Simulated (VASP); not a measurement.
# MgO2 in VASP: single point with PBE+D3(BJ)

Aim: the single point of MgO2 with PBE+D3(BJ).

All numbers are computed with VASP 6.6.1; they aren't measurements. Logs are shortened: lines on timing, memory, paths and dates and some standing lists are left out, and cuts for length are marked.

## Step 1: The cell of the first run

The cell holds a slab with vacuum, 3 atoms: a = 3.295 Å, b = 3.295 Å, c = 15.500 Å, α = 90.00°, β = 90.00°, γ = 120.00°.

## Step 2: Single point, PBE+D3(BJ), collinear spin

INCAR reads:

```
SYSTEM = MgO2
ALGO     = Normal         ! electronic algorithm
DIPOL    = 0.5 0.5 0.293
EDIFF    = 1E-6           ! SCF threshold, eV
ENCUT    = 520            ! plane-wave cutoff, eV
GGA      = PE             ! functional
GGA_COMPAT= .FALSE.      
IDIPOL   = 3            
ISIF     = 2              ! what is computed and relaxed
ISMEAR   = 0              ! smearing method
ISPIN    = 2              ! spin polarisation
IVDW     = 12             ! dispersion correction
LASPH    = .TRUE.         ! aspherical terms in the spheres
LCHARG   = .FALSE.        ! write CHGCAR
LDIPOL   = .TRUE.       
LORBIT   = 11             ! projections on sites
LREAL    = .FALSE.        ! projectors in reciprocal space
LWAVE    = .FALSE.        ! write WAVECAR
MAGMOM   = 0 0 2          ! initial moments
NBANDS   = 18             ! bands
NELM     = 200            ! most SCF steps
NELMDL   = -8           
PREC     = Accurate       ! precision mode
SIGMA    = 0.05           ! smearing width, eV
```

KPOINTS reads:

```
k-points
0
G
  9 9 1
  0 0 0
```

POSCAR reads:

```
MgO2
1.0
    3.2945171172      0.0000000000      0.0000000000
   -1.6472585586      2.8531355167      0.0000000000
    0.0000000000      0.0000000000     15.5000000000
Mg O
1 2
Direct
    0.3333333333      0.6666666667      0.2580645161
    0.6666666667      0.3333333333      0.2580645161
    0.8333333333      1.0000000000      0.3642661101
```

Potentials or basis: VASP PAW PBE potentials, release 64 (Mg, O).

Command:

```console
$ cat potpaw_PBE.64/Mg/POTCAR potpaw_PBE.64/O/POTCAR > POTCAR
$ mpirun -np 1 vasp_std > vasp.out
```

OUTCAR:

```text
SYSTEM = MgO2
   EDIFF = 1E-6
   ENCUT = 520
   GGA = PE
   ISIF = 2
   ISMEAR = 0
   ISPIN = 2
   IVDW = 12
   LASPH = .TRUE.
   LORBIT = 11
   LREAL = .FALSE.
   NELM = 200
   NELMDL = -8
   PREC = Accurate
 IVDW          = 12

 ion  position               nearest neighbor table
   1  0.333  0.667  0.258-   2 1.90   2 1.90   2 1.90   3 2.20   3 2.57
   2  0.667  0.333  0.258-   1 1.90   1 1.90   1 1.90
   3  0.833  0.000  0.364-   1 2.20   1 2.57

  LATTYP: Found a hexagonal cell.
 ALAT       =     3.2945171172
 C/A-ratio  =     4.7047866041

  Lattice vectors:

 A1 = (   3.2945171172,   0.0000000000,   0.0000000000)
 A2 = (  -1.6472585586,   2.8531355167,   0.0000000000)
 A3 = (   0.0000000000,   0.0000000000,  15.5000000000)

Analysis of symmetry for initial positions (statically):
=====================================================================
 Subroutine PRICEL returns:
 Original cell was already a primitive cell.

 Routine SETGRP: Setting up the symmetry group for a
 hexagonal supercell.

 Subroutine GETGRP returns: Found  1 space group operations
 (whereof  1 operations were pure point group operations)
 out of a pool of 24 trial point group operations.

The static configuration has the point symmetry C_1 .

Analysis of symmetry for dynamics (positions and initial velocities):
=====================================================================
 Subroutine PRICEL returns:
 Original cell was already a primitive cell.

 Routine SETGRP: Setting up the symmetry group for a
 hexagonal supercell.

 Subroutine GETGRP returns: Found  1 space group operations
 (whereof  1 operations were pure point group operations)
 out of a pool of 24 trial point group operations.

The dynamic configuration has the point symmetry C_1 .

Analysis of structural, dynamic, and magnetic symmetry:
=====================================================================
 Subroutine PRICEL returns:
 Original cell was already a primitive cell.

 Routine SETGRP: Setting up the symmetry group for a
 hexagonal supercell.

 Subroutine GETGRP returns: Found  1 space group operations
 (whereof  1 operations were pure point group operations)
 out of a pool of 24 trial point group operations.

The overall configuration has the point symmetry C_1 .

 Subroutine INISYM returns: Found  1 space group operations
 (whereof  1 operations are pure point group operations),
 and found     1 'primitive' translations

----------------------------------------------------------------------------------------

                                     Primitive cell

  volume of cell :     145.6954

  direct lattice vectors                    reciprocal lattice vectors
     3.294517117  0.000000000  0.000000000     0.303534620  0.175245794  0.000000000
    -1.647258559  2.853135517  0.000000000     0.000000000  0.350491589  0.000000000
     0.000000000  0.000000000 15.500000000     0.000000000  0.000000000  0.064516129

  length of vectors
     3.294517117  3.294517117 15.500000000     0.350491589  0.350491589  0.064516129

  position of ions in fractional coordinates (direct lattice)
     0.333333333  0.666666667  0.258064516
     0.666666667  0.333333333  0.258064516
     0.833333333  0.000000000  0.364266110

  ion indices of the primitive-cell ions
   primitive index   ion index
                 1           1
                 2           2
                 3           3

----------------------------------------------------------------------------------------

 KPOINTS: k-points

Automatic generation of k-mesh.
 Grid dimensions read from file:
 generate k-points for:    9    9    1

 Generating k-lattice:

  Cartesian coordinates                     Fractional coordinates (reciprocal lattice)
     0.033726069  0.019471755  0.000000000     0.111111111  0.000000000  0.000000000
     0.000000000  0.038943510  0.000000000     0.000000000  0.111111111  0.000000000
     0.000000000  0.000000000  0.064516129     0.000000000  0.000000000  1.000000000

  Length of vectors
     0.038943510  0.038943510  0.064516129

  Shift w.r.t. Gamma in fractional coordinates (k-lattice)
     0.000000000  0.000000000  0.000000000

 Subroutine IBZKPT returns following result:
 ===========================================

 Found     41 irreducible k-points:

 Following reciprocal coordinates:
            Coordinates               Weight
  0.000000  0.000000  0.000000      1.000000
  0.111111 -0.000000  0.000000      2.000000
  0.000000  0.111111  0.000000      2.000000
 -0.111111  0.111111  0.000000      2.000000
  0.222222 -0.000000  0.000000      2.000000
  0.000000  0.222222  0.000000      2.000000
[... 16 lines left out ...]
  0.333333  0.111111  0.000000      2.000000
 -0.111111  0.444444  0.000000      2.000000
 [... further k-points ...]
   k-points           NKPTS =     41   k-points in BZ     NKDIM =     41   number of bands    NBANDS=     18
   number of dos      NEDOS =    301   number of ions     NIONS =      3
   total plane-waves  NPLWV =  94080
   dimension x,y,z NGX =    28 NGY =   28 NGZ =  120
   dimension x,y,z NGXF=    56 NGYF=   56 NGZF=  240
   ions per type =               1   2
   NGX,Y,Z   is equivalent  to a cutoff of  14.13, 14.13, 12.87 a.u.
   NGXF,Y,Z  is equivalent  to a cutoff of  28.26, 28.26, 25.74 a.u.
 SYSTEM =  MgO2
   PREC   = accura    normal or accurate (medium, high low for compatibility)
   ISTART =      0    job   : 0-new  1-cont  2-samecut
   ICHARG =      2    charge: 1-file 2-atom 10-const
   ISPIN  =      2    spin polarized calculation?
   LNONCOLLINEAR =      F non collinear calculations
   LSORBIT =      F    spin-orbit coupling
   LASPH  =      T    aspherical Exc in radial PAW
   ENCUT  =  520.0 eV  38.22 Ry    6.18 a.u.   6.13  6.13 28.82*2*pi/ulx,y,z
   NELM   =    200;   NELMIN=  2; NELMDL= -8     # of ELM steps
   EDIFF  = 0.1E-05   stopping-criterion for ELM
   LREAL  =      F    real-space projection
   EDIFFG = 0.1E-04   stopping-criterion for IOM
   NSW    =      0    number of steps for IOM
   IBRION =     -1    ionic relax: 0-MD 1-quasi-New 2-CG
   NFREE  =      0    steps in history (QN), initial steepest desc. (CG)
   ISIF   =      2    stress and relaxation
   ISYM   =      2    0-nonsym 1-usesym 2-fastsym
   POTIM  = 0.5000    time-step for ionic-motion
   TEBEG  =    0.0;   TEEND  =   0.0 temperature during run
   PSTRESS=    0.0 pullay stress
   NELECT =      14.0000    total number of electrons
   NUPDOWN=      -1.0000    fix difference up-down
   EMIN   =  10.00;   EMAX   =-10.00  energy-range for DOS
   EFERMI =   0.00;   METHOD = LEGACY
   ISMEAR =     0;   SIGMA  =   0.05  broadening in eV -4-tet -1-fermi 0-gaus
   EFERMI_NEDOS =   21; number of points for ismear=-14 and -15
   IALGO  =     38    algorithm
   IMIX   =      4    mixing-type and parameters
     AMIX     =   0.40;   BMIX     =  1.00
     AMIX_MAG =   1.60;   BMIX_MAG =  1.00
  volume/ion in A,a.u.               =      48.57       327.73
  Fermi-wavevector in a.u.,A,eV,Ry     =   0.749840  1.416993  7.650022  0.562261
  Thomas-Fermi vector in A             =   1.846453
   LORBIT       =     11    0 simple, 1 ext, 2 COOP (PROOUT), +10 PAW based schemes
   GGA     = PE    functional components
   LHFCALC =     F    Hartree Fock is set to
   AEXX    =    0.0000 exact exchange contribution
   IVDW    =    12    specifies the selected vdW correction
   LEPSILON=     F    determine dielectric tensor
   LRPA    =     F    only Hartree local field effects (RPA)
 spin polarized calculation
 Gauss-broadening in eV      SIGMA  =   0.05
  energy-cutoff  :      520.00
  volume of cell :      145.70
 maximum number of plane-waves:      3960
 NGX is ok and might be reduce to    28
   NGX = 13   NGY = 13   NGZ = 57

 dipolmoment           0.000000      0.000000     -0.007613 electrons x Angstroem

 number of electron      13.9999999 magnetization       2.0000263

 dipolmoment           0.000000      0.000000      0.184179 electrons x Angstroem

 Free energy of the ion-electron system (eV)
  ---------------------------------------------------
  ext. energy  EPLUGINS =         0.00000000
  ---------------------------------------------------
  free energy    TOTEN  =       -13.62858173 eV

  energy without entropy =      -13.62858173  energy(sigma->0) =      -13.62858173

 E-fermi :  -4.0089     XC(G=0):  -3.0928

 val. band max:       -4.1815619605   @ k =  -0.1111   0.1111   0.0000
 cond. band min:      -3.8412379587   @ k =   0.0000   0.0000   0.0000
 fundamental gap:      0.3403240018
 Fermi energy:        -4.0088678016

 spin component 1

 k-point     1 :       0.0000    0.0000    0.0000
  band No.  band energies     occupation
      1     -22.4072      1.00000
      2     -20.6925      1.00000
      3      -7.9434      1.00000
      4      -7.1750      1.00000
      5      -6.1932      1.00000
      6      -6.1038      1.00000
[... 481 lines left out ...]
      5      -6.7200      1.00000
      6      -6.1679      1.00000
[... 10 lines left out ...]
     17       8.5846      0.00000
     18       8.9497      0.00000

 [... further k-points ...]

 spin component 2

 k-point     1 :       0.0000    0.0000    0.0000
  band No.  band energies     occupation
      1     -21.1109      1.00000
      2     -18.7015      1.00000
      3      -6.2975      1.00000
      4      -5.8931      1.00000
      5      -5.7977      1.00000
      6      -4.2070      1.00000
[... 481 lines left out ...]
      5      -6.0505      1.00000
      6      -4.6532      1.00000
[... 10 lines left out ...]
     17       8.7145      0.00000
     18       9.1642      0.00000

 [... further k-points ...]

------------------------ aborting loop because EDIFF is reached ----------------------------------------

 vacuum level on the upper side and lower side of the slab       (xc-potential included)         1.689        -1.718

 Edisp (eV)   -0.25386

 E8    (eV) :    -0.0972

  FORCE on cell =-STRESS in cart. coord.  units (eV):
  Direction    XX          YY          ZZ          XY          YZ          ZX
  --------------------------------------------------------------------------------------
  -------------------------------------------------------------------------------------
  Total       1.56810     1.33471    -0.03274    -0.10428    -0.12554    -0.25743
  in kB      17.24405    14.67744    -0.36008    -1.14680    -1.38056    -2.83090
  external pressure =       10.52 kB  Pullay stress =        0.00 kB

 VOLUME and BASIS-vectors are now :
 -----------------------------------------------------------------------------
  energy-cutoff  :      520.00
  volume of cell :      145.70
      direct lattice vectors                 reciprocal lattice vectors
     3.294517117  0.000000000  0.000000000     0.303534620  0.175245794  0.000000000
    -1.647258559  2.853135517  0.000000000     0.000000000  0.350491589  0.000000000
     0.000000000  0.000000000 15.500000000     0.000000000  0.000000000  0.064516129

 POSITION                                       TOTAL-FORCE (eV/Angst)
 -----------------------------------------------------------------------------------
     -0.00000      1.90209      4.00000        -0.055443     -0.153687      1.855339
      1.64726      0.95105      4.00000         0.210951      0.229978     -1.853003
      2.74543      0.00000      5.64612        -0.155508     -0.076291     -0.002336
 -----------------------------------------------------------------------------------
    total drift:                                0.000160     -0.000048      0.000004

  FREE ENERGIE OF THE ION-ELECTRON SYSTEM (eV)
  ---------------------------------------------------
  free  energy   TOTEN  =       -13.8824460777 eV

  energy  without entropy=      -13.8824460730  energy(sigma->0) =      -13.88244608

 vacuum level on the upper side and lower side of the slab         3.432        -0.124

 total charge

# of ion       s       p       d       tot
------------------------------------------
    1        0.165   0.189   0.083   0.437
    2        1.566   3.466   0.000   5.033
    3        1.617   3.041   0.000   4.659
--------------------------------------------------
tot          3.349   6.697   0.083  10.128

 magnetization (x)

# of ion       s       p       d       tot
------------------------------------------
    1       -0.001   0.000   0.002   0.001
    2        0.014   0.312   0.000   0.325
    3        0.015   1.281   0.000   1.296
--------------------------------------------------
tot          0.028   1.593   0.002   1.622
```

Run time: 15 min. Hardware: 1 thread of Intel Xeon 8259CL, shared host; peak memory 0.47 GiB.

What came out:

| Item | Value |
| --- | --- |
| Free energy | -13.8824 eV |
| Largest force | 1.879 eV/Å |
| Band gap on the k mesh | 0.34 eV, indirect (least direct gap 0.37 eV) |
| Net moment | 2.00 μB per cell |
| Site moments | Mg +0.00; O +0.33, +1.30 μB |
| Valence electrons inside the program's atomic spheres | Mg 0.44; O 5.03, 4.66 |
| Dispersion energy per atom | -0.085 eV |

Forces on the atoms (eV/Å):
```
Mg  -0.055 -0.154  1.855
O    0.211  0.230 -1.853
O   -0.156 -0.076 -0.002
```

Levels at points of the mesh, in eV from the valence-band top:
Spin up:
```tsv
k point	band 5	band 6	band 7	band 8	band 9	band 10	band 11	band 12
(0.00, 0.00, 0.00)	-2.01	-1.92	-1.18	-1.08	2.84	4.76	6.42	7.39
```
Spin down:
| k point | band 4 | band 5 | band 6 | band 7 | band 8 | band 9 |
| --- | --- | --- | --- | --- | --- | --- |
| (0.00, 0.00, 0.00) | -1.71 | -1.62 | -0.03 | 0.34 | 1.47 | 3.15 |
